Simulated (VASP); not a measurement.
The system is LiCl.

```
Li Cl
1.0
     0.00000    2.75742    2.75742
     2.75742    0.00000    2.75742
     2.75742    2.75742    0.00000
Li Cl
1 1
Direct
  0.00000 0.00000 0.00000
  0.25000 0.25000 0.25000
```

- Program: VASP 6.6.1
- Task: relaxation of cell and atoms
- Functional: LDA
- Potentials or basis: VASP PAW LDA potentials, release 64 (Li_sv, Cl)
- Cutoff: 600 eV
- k mesh: 8 × 8 × 8
- Occupations: fermi-dirac, width 0.02 eV
- Spin: no spin polarisation

At the start: pressure -2.6 GPa; volume 20.97 Å³/atom.

**Question.** Where does the relaxation end?

**Answer.** Over 4 steps the energy falls by 19.2 meV/atom and the volume is 18.80 Å³/atom (-10.3 %); space group F-43m (No. 216, to 0.1 Å) before and after.

Step by step:
| step | energy change (eV) | largest force (eV/Å) | pressure (GPa) | volume (Å³) |
| --- | --- | --- | --- | --- |
| 1 | 0.0000 | 0.0000 | -2.60 | 41.93 |
| 2 | -0.0267 | 0.0000 | -1.56 | 39.90 |
| 3 | -0.0383 | 0.0000 | -0.22 | 37.91 |
| 4 | -0.0385 | 0.0000 | 0.02 | 37.60 |

Final structure:
```yaml
crystal:
  lattice:
    - [0.00000, 2.65897, 2.65897]
    - [2.65897, 0.00000, 2.65897]
    - [2.65897, 2.65897, 0.00000]
  atoms:
    - { symbol: Li, position: [0.00000, 0.00000, 0.00000] }
    - { symbol: Cl, position: [0.25000, 0.25000, 0.25000] }
```

Caveat: the cutoff is under 1.25 times the usual one of these potentials, so pressure, stress and relaxed cells hold a basis-set (Pulay) error; the structure was generated, so it needn't be the stable form of LiCl.

Cost: the LDA cell relaxation behind this (2 atoms in its input) took 54 s (wall time) on one MPI rank of virtual AMD Turin. Launch command: `mpirun -np 1 vasp_std > vasp.out`. The host was shared, so the time is rough.
